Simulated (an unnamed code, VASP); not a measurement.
**One calculation of AlN, two programs**

INCAR

```
PREC = Accurate
ENCUT = 520
EDIFF = 1E-6
ISMEAR = 0
SIGMA = 0.05
LREAL = False
LASPH = True
NELM = 60
ALGO = Normal
ISIF = 2
LWAVE = False
LCHARG = False
GGA = PE
IBRION = 2
NSW = 50
EDIFFG = -0.01
```

File KPOINTS:

```
Automatic mesh
0
Gamma
  9 9 6
```

Contents of POSCAR:

```
AlN
1.0
    3.1298889828      0.0000000000     -0.2347416737
   -1.5649444914      2.7105633702      0.1173708369
   -0.3762717222      0.0000000000      5.2176345479
Al N
2 2
Direct
    0.3333333333      0.6666666667      0.0017290859
    0.6666666667      0.3333333333      0.5017290859
    0.3333333333      0.6666666667      0.3832709141
    0.6666666667      0.3333333333      0.8832709141
```

Input for the unnamed code:

```yaml
crystal:
  lattice:
    - [3.1298889828, 0.0, -0.2347416737]
    - [-1.5649444914, 2.7105633702, 0.1173708369]
    - [-0.3762717222, 0.0, 5.2176345479]
  atoms:
    - { symbol: Al, position: [0.3333333333, 0.6666666667, 0.0017290859] }
    - { symbol: Al, position: [0.6666666667, 0.3333333333, 0.5017290859] }
    - { symbol: "N", position: [0.3333333333, 0.6666666667, 0.3832709141] }
    - { symbol: "N", position: [0.6666666667, 0.3333333333, 0.8832709141] }
basis:
  ecutwfc: 520.0
kpoints:
  mp_grid: { grid: [9, 9, 6] }
hamiltonian:
  xc: pbe
  pseudopotentials: { kind: paw, paw: { folder: soft_1 } }
scf:
  occupations: { method: gaussian, width: 0.05 }
output:
  forces: true
  stress: true
  eigenvalues: true
relax:
  adjacent_minimum: "off"
  f_tol: 0.01
  max_steps: 30
```

Change from the starting cell: engineering shear strain xz -0.1500, normal strain along z +0.0400.

Alike in both runs: task relaxation of the atoms; functional PBE; k mesh 9 × 9 × 6; occupations gaussian, width 0.05 eV; no spin polarisation.

|  | VASP | unnamed code |
| --- | --- | --- |
| version | VASP 6.6.1 | unnamed code |
| potentials or method | VASP PAW PBE potentials, release 64 (Al, N) | scalar-relativistic, plane waves, PAW |
| plane-wave cutoff (eV) | 520 | 520 |
| valence electrons in the cell | 16 | 16 |

```tsv
	VASP	unnamed code	unnamed code less VASP
gap on the k mesh at the Fermi level, each at its own relaxed structure (eV)	3.25	3.25	+0.001
```

The unnamed code's warnings: stress scf threshold loose.

How long it took:

- unnamed code: 85 s of wall time on 1 thread of an Arm Neoverse N1, started by `dft run input.yaml --threads 1 --pin off --max-ram 2048MiB --backend cpu --events-out ev --progress --plain --runs-dir out`.

Each time is that of a single run on a shared host, so it is rough. The unnamed code's time covers its whole relaxation, of 5 steps. The unnamed code was a development build.
